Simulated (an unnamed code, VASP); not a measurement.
## Two plane-wave programs on AlCu

```
CELL_PARAMETERS angstrom
2.95600 0.00000 0.00000
0.00000 2.95600 0.00000
0.00000 0.00000 2.95600
ATOMIC_POSITIONS crystal
Al 0.00000 0.00000 0.00000
Cu 0.50000 0.50000 0.50000
```

Alike in both runs: task single point; functional PBEsol; k mesh 16 × 16 × 16; occupations gaussian, width 0.15 eV; no spin polarisation.

```csv
,VASP,unnamed code
version,VASP 6.6.1,unnamed code
potentials or method,"VASP PAW PBE potentials, release 64 (Al, Cu)","scalar-relativistic, plane waves, PAW"
plane-wave cutoff (eV),520,520
valence electrons in the cell,14,22
```

|  | VASP | unnamed code | unnamed code less VASP |
| --- | --- | --- | --- |
| gap on the k mesh at the Fermi level (eV) | none | none | - |
| pressure (GPa) | 0.9 | 0.0 | -0.82 |

VASP's potentials were made for PBE, not for PBEsol, and the unnamed code warns of the same on its side. A gap of «none» marks a metal or a gap that the smearing closes. VASP's potentials hold 14 valence electrons a cell and the unnamed code's 22, so a difference there can come from the potentials and not from the codes.

How long it took:

|  | VASP | unnamed code |
| --- | --- | --- |
| wall time | not given | 13 s |
| run on | 1 core | 1 thread |
| processor | Intel Xeon Platinum 8259CL (Skylake/Cascade Lake) | Arm Neoverse N1 |
| launch command | `mpirun -np 1 vasp_std > vasp.out` | `dft run input.yaml --threads 1 --pin off --max-ram 2048MiB --backend cpu --events-out ev --progress --plain --runs-dir out` |

Each run was timed once on a host shared with other jobs, which can slow it. A time includes anything else that the run computed. The unnamed code was a development build.
